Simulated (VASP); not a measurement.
Crystal: Ga2BAs3.

```
Ga B As
1.0
     6.18453    0.00000    0.00000
    -3.09227    5.35596    0.00000
     0.00000    0.00000    3.38771
Ga B As
2 1 3
Cartesian
  0.0000 3.5706 0.0000
  3.0923 1.7853 0.0000
  0.0000 0.0000 0.0000
  3.0923 0.0000 1.6939
  1.5461 2.6780 1.6939
  -1.5461 2.6780 1.6939
```

The cell was generated, and may not be a known phase.

| Item | Value |
| --- | --- |
| Program | VASP 6.6.1 |
| Task | relaxation of cell and atoms |
| Functional | PBE |
| Potentials or basis | VASP PAW PBE potentials, release 64 (Ga_d, B, As) |
| Cutoff | 500 eV |
| k mesh | 3 × 3 × 5 |
| Occupations | gaussian, width 0.2 eV |
| Spin | no spin polarisation |

At the start: pressure 15.0 GPa; volume 18.70 Å³/atom.

Task: Where does the relaxation end?

Result: Over 3 steps the energy falls by 161.6 meV/atom and the volume is 22.41 Å³/atom (+19.8 %); space group P6/mmm (No. 191, to 0.1 Å) before and after.

The path:
```csv
step,energy change (eV),largest force (eV/Å),pressure (GPa),volume (Å³)
1,0.0000,0.0000,14.98,112.21
2,-0.8913,0.0000,-2.79,142.95
3,-0.9695,0.0000,0.05,134.47
```

Final structure:
```
CELL_PARAMETERS angstrom
6.48455 0.00000 0.00000
-3.24227 5.61579 0.00000
0.00000 0.00000 3.69252
ATOMIC_POSITIONS crystal
Ga 0.33333 0.66667 0.00000
Ga 0.66667 0.33333 0.00000
B 0.00000 0.00000 0.00000
As 0.50000 0.00000 0.50000
As 0.50000 0.50000 0.50000
As 0.00000 0.50000 0.50000
```

Caveat: the k points lie up to 0.37 Å⁻¹ apart in the final cell, too coarse for converged energies and pressures of a metal; the volume moved by over 15 % at a fixed basis, so the end points are rough.

Timing: the PBE cell relaxation behind this (6 atoms in its input) needed 3 min on one MPI rank of Intel Xeon 8481C. Command: `mpirun -np 1 vasp_std > vasp.out`. The host was shared, so the time is rough.
